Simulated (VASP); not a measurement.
Set up this calculation in VASP 6.6.1, as the native input.

| Quantity | Value |
| --- | --- |
| Task | single point |
| Functional | r2SCAN |
| Potentials or basis | VASP PAW PBE potentials, release 64 (Pt, Cm) |
| Cutoff | 520 eV |
| k mesh | 4 × 4 × 4 |
| Occupations | fermi-dirac, width 0.05 eV |
| Spin | collinear spin |
| Starting moments | [0.0, 0.0, 0.0, 0.0, 7.0, 7.0] μB |
| Hubbard terms | Cm f U = 1.8 eV |
| Dipole correction | no |
| Further INCAR settings | ALGO = Normal; EDIFF = 1e-06; NBANDS = 51 |

CmPt2:

```
CELL_PARAMETERS angstrom
0.00000 3.81250 3.81250
3.81250 0.00000 3.81250
3.81250 3.81250 0.00000
ATOMIC_POSITIONS crystal
Pt 0.12500 0.12500 0.12500
Pt 0.62500 0.12500 0.12500
Pt 0.12500 0.12500 0.62500
Pt 0.12500 0.62500 0.12500
Cm 0.50000 0.50000 0.50000
Cm 0.75000 0.75000 0.75000
```

The input as run:

POSCAR

```
CmPt2
1.0
    0.0000000000      3.8125000000      3.8125000000
    3.8125000000      0.0000000000      3.8125000000
    3.8125000000      3.8125000000      0.0000000000
Pt Cm
4 2
Direct
    0.1250000000      0.1250000000      0.1250000000
    0.6250000000      0.1250000000      0.1250000000
    0.1250000000      0.1250000000      0.6250000000
    0.1250000000      0.6250000000      0.1250000000
    0.5000000000      0.5000000000      0.5000000000
    0.7500000000      0.7500000000      0.7500000000
```

INCAR.step1

```
PREC = Accurate
ENCUT = 520
ISMEAR = -1
SIGMA = 0.05
LREAL = F
LASPH = T
NELM = 150
ISPIN = 2
MAGMOM = 0 0 0 0 7 7
LMAXMIX = 6
LDAU = T
LDAUTYPE = 2
LDAUL = -1 3
LDAUU = 0 1.8
LDAUJ = 0 0
NBANDS = 51
GGA = PE
ALGO = Normal
EDIFF = 1E-4
LWAVE = T
LCHARG = F
```

INCAR.step2

```
PREC = Accurate
ENCUT = 520
EDIFF = 1E-6
ISMEAR = -1
SIGMA = 0.05
LREAL = F
LASPH = T
NELM = 150
ALGO = Normal
ISIF = 2
LWAVE = F
LCHARG = F
ISPIN = 2
MAGMOM = 0 0 0 0 7 7
LORBIT = 11
LMAXMIX = 6
LDAU = T
LDAUTYPE = 2
LDAUL = -1 3
LDAUU = 0 1.8
LDAUJ = 0 0
LDAUPRINT = 1
METAGGA = R2SCAN
LMIXTAU = T
NBANDS = 51
ISTART = 1
```

KPOINTS

```
regular mesh
0
Gamma
  4 4 4
```

Potentials or basis: VASP PAW PBE potentials, release 64 (Pt, Cm).

Command:

```console
$ cat potpaw_PBE.64/Pt/POTCAR potpaw_PBE.64/Cm/POTCAR > POTCAR
$ cp INCAR.step1 INCAR
$ mpirun -np 1 vasp_std > vasp.out
$ cp INCAR.step2 INCAR
$ mpirun -np 1 vasp_std > vasp.out
```

It gave:

```json
{"Pressure": "6.9 GPa", "Net moment": "14.34 μB per cell", "Site moments": "Pt -0.05; Cm +6.70 μB", "Valence electrons inside the program's atomic spheres": "Pt 9.45; Cm 16.30"}
```

Caveat: the magnetic or orbital state may not be the lowest; the cell stands under pressure; the PAW data sets were made with another functional, which shifts forces and pressure a little; the U is typed as a test and isn't derived for this compound.

It took 6.8 min on 1 thread of AMD EPYC 9R45 96-Core Processor (Zen 5), on a shared host, peak memory 0.33 GiB.
